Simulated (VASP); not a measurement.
Here is a VASP 6.6.1 calculation.

INCAR

```
PREC = Accurate
ENCUT = 600
EDIFF = 1E-7
ISMEAR = 0
SIGMA = 0.1
LREAL = F
LASPH = T
NELM = 60
ALGO = Fast
ISIF = 3
LWAVE = F
LCHARG = F
GGA = PS
IBRION = 2
NSW = 70
EDIFFG = -0.008
PSTRESS = 100.0
```

Contents of KPOINTS:

```
Automatic mesh
0
Gamma
  12 12 4
```

File POSCAR:

```
Rb
1.0
    3.9662088779      0.0000000000      0.0000000000
   -1.9831044389      3.4348376450      0.0000000000
    0.0000000000      0.0000000000     12.8746024467
Rb
4
Direct
    0.0000000000      0.0000000000      0.0000000000
    0.3333333333      0.6666666667      0.7500000000
    0.0000000000      0.0000000000      0.5000000000
    0.6666666667      0.3333333333      0.2500000000
```

Potentials or basis: VASP PAW PBE potentials, release 64 (Rb_sv).

Command:

```sh
$ cat potpaw_PBE.64/Rb_sv/POTCAR > POTCAR
$ mpirun -np 1 vasp_std > vasp.out
```

(1) Predict the space group after relaxing (to 0.1 Å).

(2) What does it give for the relaxed volume?

(3) Estimate the relaxed cell.

Answers

(1) P6_3/mmc (No. 194).

(2) 36.84 Å³/atom.

(3) a = 3.723 Å, b = 3.723 Å, c = 12.273 Å, α = 90.00°, β = 90.00°, γ = 120.00°.

Caveat: the cell is relaxed towards a set pressure, so the run minimises the enthalpy, not the energy; the volume moved by over 15 % at a fixed basis, so the end points are rough; the PAW data sets were made with another functional, which shifts forces and pressure a little.

The PBEsol cell relaxation behind this (4 atoms in its input) took 40 min (wall time) on one MPI rank of Intel Xeon 6975P-C (Granite Rapids). The host was shared, so the time is rough.
